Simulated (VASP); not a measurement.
Wanted: the native input for a VASP 6.6.1 run.

```yaml
Task: relaxation of cell and atoms
Functional: PBEsol
Dispersion: D3(BJ)
Potentials_or_basis: VASP PAW PBE potentials, release 64 (Mg)
Cutoff: 600 eV
k_mesh: 20 × 20 × 20
Occupations: gaussian, width 0.1 eV
Spin: no spin polarisation
Target_pressure: 50 GPa
Dipole_correction: no
Further_INCAR_settings: ALGO = Normal; EDIFF = 1e-07; IBRION = 2; EDIFFG = -0.002; NSW = 100; ISIF = 3
```

The structure of Mg lies in POSCAR:

```
Mg
1.0
   -1.4864366269      1.4864366269      1.4864366269
    1.4864366269     -1.4864366269      1.4864366269
    1.4864366269      1.4864366269     -1.4864366269
Mg
1
Direct
    0.0000000000      0.0000000000      0.0000000000
```

This isn't the form of Mg at room conditions, which is hcp.

These files were run (other wordings do the same):

INCAR

```
  PREC = Accurate
  ENCUT = 600
  EDIFF = 1E-7
  ISMEAR = 0
  SIGMA = 0.1
  LREAL = False
  LASPH = True
  NELM = 120
  ALGO = Normal
  ISIF = 3
  LWAVE = False
  LCHARG = False
  GGA = PS
  IVDW = 12
  IBRION = 2
  NSW = 100
  EDIFFG = -0.002
  PSTRESS = 500.0
  GGA_COMPAT = False
  NELMIN = 4
```

KPOINTS

```
Automatic mesh
0
Gamma
  20 20 20
```

Potentials or basis: VASP PAW PBE potentials, release 64 (Mg).

Launch:

```console
$ cat potpaw_PBE.64/Mg/POTCAR > POTCAR
$ mpirun -np 1 vasp_std > vasp.out
```

It gave:

- Relaxed volume: 13.22 Å³/atom
- Relaxed cell: a = 2.580 Å, b = 2.580 Å, c = 2.580 Å, α = 109.47°, β = 109.47°, γ = 109.47°
- Space group after relaxing (to 0.1 Å): Im-3m (No. 229)
- Energy change on relaxing (the run minimises the enthalpy): -25.7 meV/atom
- Ionic steps: 3
- Pressure after relaxing: 50.0 GPa
- Band gap on the k mesh: zero (bands 1 and 2 overlap by 4.84 eV)
- Dispersion energy per atom: -0.461 eV

Caveat: the cell is relaxed towards a set pressure, so the run minimises the enthalpy, not the energy; the PAW data sets were made with another functional, which shifts forces and pressure a little.

It took 23 s on 1 thread of Intel(R) Xeon(R) Processor (Emerald Rapids) (shared host), peak memory 0.16 GiB.
